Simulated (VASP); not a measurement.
A run of VASP 6.6.1 is set up as follows.

Contents of INCAR:

```
PREC = Accurate
ENCUT = 520
EDIFF = 1E-6
ISMEAR = 0
SIGMA = 0.1
LREAL = False
LASPH = True
NELM = 100
ALGO = Normal
ISIF = 2
LWAVE = False
LCHARG = False
GGA = PE
NBANDS = 29
```

KPOINTS

```
Automatic mesh
0
Gamma
  4 4 4
```

Contents of POSCAR:

```
Rb4O
1.0
   -3.7189629200      3.7189629200      3.7189629200
    3.7189629200     -3.7189629200      3.7189629200
    3.7189629200      3.7189629200     -3.7189629200
Rb O
4 1
Direct
    0.0000000000      0.6305807800      0.0000000000
    0.3694192200      0.3694192200      0.3694192200
    0.0000000000      0.0000000000      0.6305807800
    0.6305807800      0.0000000000      0.0000000000
    0.0000000000      0.0000000000      0.0000000000
```

Potentials or basis: VASP PAW PBE potentials, release 64 (Rb_sv, O).

Run with:

```bash
$ cat potpaw_PBE.64/Rb_sv/POTCAR potpaw_PBE.64/O/POTCAR > POTCAR
$ mpirun -np 1 vasp_std > vasp.out
```

Q: Predict the band gap on the k mesh.

A: Zero (bands 21 and 22 overlap by 0.95 eV).

Q: Predict the pressure.

A: 4.7 GPa.

Forces on the atoms (eV/Å):
```
Rb  -0.521  0.521 -0.521
Rb   0.521  0.521  0.521
Rb  -0.521 -0.521  0.521
Rb   0.521 -0.521 -0.521
O    0.000  0.000  0.000
```

Caveat: the cell stands under pressure.

The PBE single point behind this (5 atoms in its input) took 61 s of wall time on one MPI rank of Intel Xeon Platinum 8488C (Sapphire Rapids). The host was shared, so the time is rough.
